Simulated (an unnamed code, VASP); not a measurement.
**Two plane-wave programs on WS2**

```
W S
1.0
     1.56510    0.90361    6.05824
    -1.56510    0.90361    6.05824
     0.00000   -1.80722    6.05824
W S
1 2
Direct
  0.99934 0.99934 0.99934
  0.58013 0.58013 0.58013
  0.75183 0.75183 0.75183
```

Alike in both runs: functional LDA; k mesh 15 × 15 × 15; occupations gaussian, width 0.02 eV; no spin polarisation.

The unnamed code relaxed the structure, and its values are those at the end. VASP's run is a single point on that final structure, the one shown.

|  | VASP | unnamed code |
| --- | --- | --- |
| version | VASP 6.6.1 | unnamed code |
| potentials or method | VASP PAW LDA potentials, release 64 (W_sv, S) | scalar-relativistic, plane waves, PAW |
| plane-wave cutoff (eV) | 500 | 420 |
| valence electrons in the cell | 26 | 26 |

```tsv
	VASP	unnamed code	unnamed code less VASP
gap on the k mesh at the Fermi level (eV)	0.92	0.91	-0.010
least direct gap on the mesh (eV)	1.98	1.97	-0.011
pressure (GPa)	0.4	0.0	-0.37
rms of the force components (eV/Å)	0.021	0.000	-0.0207
```

The unnamed code warns that its potentials were made for another functional, while VASP's fit it. LDA's correlation is that of Perdew and Zunger in VASP and of Perdew and Wang (1992) in the unnamed code.

Spin-orbit coupling is off throughout.

Time and hardware:

- unnamed code: 76 s of wall time on 2 threads of an AMD EPYC (Zen 3), started by `dft run input.yaml --threads 2 --pin off --max-ram 6144MiB --backend cpu --events-out ev --progress --plain --runs-dir out`.

Each run was timed once on a shared host, so it is rough. The unnamed code's time covers its whole relaxation, of 2 steps. The unnamed code was a development build. These times show the scale of the cost.
